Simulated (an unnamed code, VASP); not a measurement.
# Ta5C in VASP and in the unnamed code

```
Ta C
1.0
     2.96720    0.00000    0.00000
    -1.48360    2.56967    0.00000
     0.00000    0.00000   13.00092
Ta C
5 1
Direct
  0.33333 0.66667 0.60996
  0.00000 0.00000 0.80686
  0.33333 0.66667 0.00000
  0.00000 0.00000 0.19314
  0.33333 0.66667 0.39004
  0.00000 0.00000 0.50000
```

Change from the starting cell: species swapped into the TmMg5 type (P3m1, No. 156).

Alike in both runs: task relaxation of cell and atoms; functional PBE; k mesh 6 × 6 × 2; occupations gaussian, width 0.1 eV; no spin polarisation.

|  | VASP | unnamed code |
| --- | --- | --- |
| version | VASP 6.6.1 | unnamed code |
| potentials or method | VASP PAW PBE potentials, release 64 (Ta_pv, C) | scalar-relativistic, plane waves, PAW |
| plane-wave cutoff (eV) | 600 | 420 |
| valence electrons in the cell | 59 | 69 |

VASP gave:

- gap on the k mesh at the Fermi level, each at its own relaxed structure (eV): none
- relaxed volume (Å³/atom): 16.49
- relaxed length of the cell vector where the two differ most in proportion (Å): 13.032

Question: Estimate the unnamed code's values.

Answer: gap on the k mesh at the Fermi level, each at its own relaxed structure (eV): none; relaxed volume (Å³/atom): 16.49; relaxed length of the cell vector where the two differ most in proportion (Å): 13.035.

A gap of «none» marks a metal or a gap that the smearing closes. VASP's potentials hold 59 valence electrons a cell and the unnamed code's 69, so a difference there can come from the potentials and not from the codes.

The k mesh is coarse, so the values compare programs but aren't converged. Neither program's run includes spin-orbit coupling.

Time and hardware:

- unnamed code: 39 s of wall time on 1 thread of an Intel Xeon at 2.5 GHz (Skylake/Cascade Lake), started by `dft run input.yaml --threads 1 --pin off --max-ram 2560MiB --backend cpu --events-out ev --progress --plain --runs-dir out`.

Each run was timed once on a shared host, so it is rough. The unnamed code's time covers its whole relaxation, of 4 steps. The unnamed code was a development build. These times show the scale of the cost.
